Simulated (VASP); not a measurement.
Wanted: the native input for a VASP 6.6.1 run.

| Item | Value |
| --- | --- |
| Task | relaxation of the atoms |
| Functional | PBE |
| Dispersion | D3(BJ) |
| Potentials or basis | VASP PAW PBE potentials, release 64 (Li_sv, Se) |
| Cutoff | 520 eV |
| k mesh | 12 × 12 × 1 |
| Occupations | gaussian, width 0.1 eV |
| Spin | no spin polarisation |
| Dipole correction | yes |
| Further INCAR settings | ALGO = Normal; EDIFF = 1e-06; IBRION = 2; EDIFFG = -0.01; NSW = 60 |

The structure of LiSe lies in POSCAR:

```
LiSe
1.0
    3.4791539241      0.0000000000      0.0000000000
    0.0000000000      3.3134799277      0.0000000000
    0.0000000000      0.0000000000     31.2651311560
Li Se
2 2
Direct
    0.0000000000      0.0000000000      0.4797676979
    0.5000000000      0.5000000000      0.4797676979
    0.0000000000      0.5000000000      0.5394598444
    0.5000000000      0.0000000000      0.4200755514
```

This cell differs from its parent crystal: strain along x +0.050.

These files were run (other wordings do the same):

INCAR

```
PREC = Accurate ; ENCUT = 520
EDIFF = 1E-6 ; ISMEAR = 0
SIGMA = 0.1 ; LREAL = False
LASPH = True ; NELM = 100
ALGO = Normal ; ISIF = 2
LWAVE = False ; LCHARG = False
LDIPOL = True ; IDIPOL = 3
DIPOL = 0.5 0.5 0.480 ; GGA = PE
IVDW = 12 ; IBRION = 2
NSW = 60 ; EDIFFG = -0.01
```

KPOINTS

```
regular mesh
0
Gamma
  12 12 1
```

Potentials or basis: VASP PAW PBE potentials, release 64 (Li_sv, Se).

Launch:

```sh
$ cat potpaw_PBE.64/Li_sv/POTCAR potpaw_PBE.64/Se/POTCAR > POTCAR
$ mpirun -np 1 vasp_std > vasp.out
```

It gave:

The energy gained by relaxing is 4.6 meV/atom. The ionic steps are 9, the band gap on the k mesh is zero (band 9 reaches -3.05 eV, above the bottom of band 10 at -5.88 eV) and the dispersion energy per atom is -0.220 eV.

Caveat: the cell differs from its parent crystal (strain along x +0.050).

Run time: 16 min on 1 thread of Intel(R) Xeon(R) Platinum 8488C (Sapphire Rapids) (shared host), peak memory 0.62 GiB.
